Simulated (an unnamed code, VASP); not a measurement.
One calculation of ScAl3, two programs

Contents of INCAR:

```
SYSTEM = ScAl3
PREC = Accurate
ENCUT = 600
EDIFF = 1E-6
ISMEAR = 0
SIGMA = 0.1
LREAL = .FALSE.
LASPH = .TRUE.
NELM = 80
ALGO = Fast
ISIF = 3
LWAVE = .FALSE.
LCHARG = .FALSE.
GGA = CA
IBRION = 2
NSW = 100
EDIFFG = -0.005
```

KPOINTS

```
regular mesh
0
G
  14 14 14
  0 0 0
```

File POSCAR:

```
ScAl3
1.0
   -2.0127950000      2.0127950000      4.4231960000
    2.0127950000     -2.0127950000      4.4231960000
    2.0127950000      2.0127950000     -4.4231960000
Sc Al
1 3
Direct
    0.0000000000      0.0000000000      0.0000000000
    0.7500000000      0.2500000000      0.5000000000
    0.2500000000      0.7500000000      0.5000000000
    0.5000000000      0.5000000000      0.0000000000
```

Input for the unnamed code:

```yaml
crystal:
  lattice:
    - [-2.012795, 2.012795, 4.423196]
    - [2.012795, -2.012795, 4.423196]
    - [2.012795, 2.012795, -4.423196]
  atoms:
    - { symbol: Sc, position: [0.0, 0.0, 0.0] }
    - { symbol: Al, position: [0.75, 0.25, 0.5] }
    - { symbol: Al, position: [0.25, 0.75, 0.5] }
    - { symbol: Al, position: [0.5, 0.5, 0.0] }
basis:
  ecutwfc: 420
kpoints:
  mp_grid: { grid: [14, 14, 14] }
hamiltonian:
  xc: lda
scf:
  occupations: { method: gaussian, width: 0.1 }
output:
  forces: true
  stress: true
  eigenvalues: true
relax:
  adjacent_minimum: "off"
  f_tol: 0.005
  max_steps: 80
  cell: { stress_tol: 0.05 }
```

Alike in both runs: task relaxation of cell and atoms; functional LDA; k mesh 14 × 14 × 14; occupations gaussian, width 0.1 eV; no spin polarisation.

|  | VASP | unnamed code |
| --- | --- | --- |
| version | VASP 6.6.1 | unnamed code |
| potentials or method | VASP PAW LDA potentials, release 64 (Sc_sv, Al) | scalar-relativistic, plane waves, PAW |
| plane-wave cutoff (eV) | 600 | 420 |
| valence electrons in the cell | 20 | 20 |

The unnamed code gave:

| Quantity | Value |
| --- | --- |
| gap on the k mesh at the Fermi level, each at its own relaxed structure (eV) | none |
| relaxed volume (Å³/atom) | 16.92 |
| relaxed length of the cell vector where the two differ most in proportion (Å) | 5.155 |

**Question.** What did VASP give for the same quantities?

**Answer.** gap on the k mesh at the Fermi level, each at its own relaxed structure (eV): none; relaxed volume (Å³/atom): 16.96; relaxed length of the cell vector where the two differ most in proportion (Å): 5.159.

LDA's correlation is that of Perdew and Zunger in VASP and of Perdew and Wang (1992) in the unnamed code. A gap of «none» marks a metal or a gap that the smearing closes.

Run times:

- unnamed code: 169 s of wall time on 1 thread of an Intel Xeon at 2.5 GHz (Skylake/Cascade Lake), started by `dft run input.yaml --threads 1 --pin off --max-ram 3072MiB --backend cpu --events-out ev --progress --plain --runs-dir out`.

Each run was timed once on a shared host, so it is rough. The unnamed code's time covers its whole relaxation, of 5 steps. The unnamed code was a development build. These times show the scale of the cost.
